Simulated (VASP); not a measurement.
Crystal: GaSb.

```xyz
4
Lattice="3.9480 0.0000 0.0000 -1.9740 3.4191 0.0000 0.0000 0.0000 6.5047" Properties=species:S:1:pos:R:3 pbc="T T T"
Ga    0.0000    0.0000    0.0000
Ga    0.0000    0.0000    3.2523
Sb    0.0000    2.2794    4.8785
Sb    1.9740    1.1397    1.6262
```

- Program: VASP 6.6.1
- Task: relaxation of cell and atoms
- Functional: PBE
- Potentials or basis: VASP PAW PBE potentials, release 64 (Ga_d, Sb)
- Cutoff: 600 eV
- k mesh: 6 × 6 × 4
- Occupations: gaussian, width 0.1 eV
- Spin: no spin polarisation

At the start: pressure 8.5 GPa; volume 21.95 Å³/atom.

Q: Where does the relaxation end?

A: Over 3 steps the energy falls by 67.3 meV/atom and the volume is 24.72 Å³/atom (+12.6 %); space group P6_3/mmc (No. 194, to 0.1 Å) before and after.

Step by step:
| step | energy change (eV) | largest force (eV/Å) | pressure (GPa) | volume (Å³) |
| --- | --- | --- | --- | --- |
| 1 | 0.0000 | 0.0000 | 8.54 | 87.80 |
| 2 | -0.2357 | 0.0000 | -2.19 | 103.52 |
| 3 | -0.2693 | 0.0000 | -0.02 | 98.87 |

Final structure:
```
Ga Sb
1.0
     4.09284    0.00000    0.00000
    -2.04642    3.54451    0.00000
     0.00000    0.00000    6.81556
Ga Sb
2 2
Cartesian
  0.0000 0.0000 0.0000
  0.0000 0.0000 3.4078
  0.0000 2.3630 5.1117
  2.0464 1.1815 1.7039
```

Run time: the PBE cell relaxation behind this (4 atoms in its input) took 66 s (wall time) on one MPI rank of AMD EPYC 9R45 (Zen 5). Launch command: `mpirun -np 1 vasp_std > vasp.out`. The host was shared with other jobs.
